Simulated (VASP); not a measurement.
Input of a VASP 6.6.1 run:

Contents of INCAR:

```
SYSTEM = TePdO
PREC     = Accurate       ! precision mode
ENCUT    = 520            ! plane-wave cutoff, eV
EDIFF    = 1E-7           ! SCF threshold, eV
ISMEAR   = 1              ! smearing method
SIGMA    = 0.2            ! smearing width, eV
LREAL    = .FALSE.        ! projectors in reciprocal space
LASPH    = .TRUE.         ! aspherical terms in the spheres
NELM     = 100            ! most SCF steps
ALGO     = Normal         ! electronic algorithm
ISIF     = 2              ! what is computed and relaxed
LWAVE    = .FALSE.        ! write WAVECAR
LCHARG   = .FALSE.        ! write CHGCAR
LDIPOL   = .TRUE.       
IDIPOL   = 3            
DIPOL    = 0.5 0.5 0.304
GGA      = PE             ! functional
NBANDS   = 18             ! bands
```

KPOINTS

```
regular mesh
0
G
  6 6 1
  0 0 0
```

POSCAR

```
TePdO
1.0
    3.5829981333      0.0000000000      0.0000000000
   -1.7914990667      3.1029674052      0.0000000000
    0.0000000000      0.0000000000     29.6027251312
Pd O Te
1 1 1
Direct
    0.0000000000      0.0000000000      0.3109476040
    0.3333333333      0.6666666667      0.3393902840
    0.6666666667      0.3333333333      0.2617403034
```

Potentials or basis: VASP PAW PBE potentials, release 64 (Pd, O, Te).

Command:

```sh
$ cat potpaw_PBE.64/Pd/POTCAR potpaw_PBE.64/O/POTCAR potpaw_PBE.64/Te/POTCAR > POTCAR
$ mpirun -np 1 vasp_std > vasp.out
```

**Question.** What does it give for the band gap on the k mesh?

**Answer.** Zero (bands 11 and 12 overlap by 0.11 eV).

**Question.** Estimate the largest force.

**Answer.** 0.414 eV/Å.

Forces on the atoms (eV/Å):
```
Pd   0.000  0.000  0.387
O    0.000  0.000  0.027
Te   0.000  0.000 -0.414
```

Caveat: spin-orbit coupling is left out, which moves the levels of the heavy elements.

Time and hardware: the PBE single point behind this (3 atoms in its input) needed 87 s of wall time on one MPI rank of AMD EPYC 7R13 (Zen 3). The host was shared with other jobs.
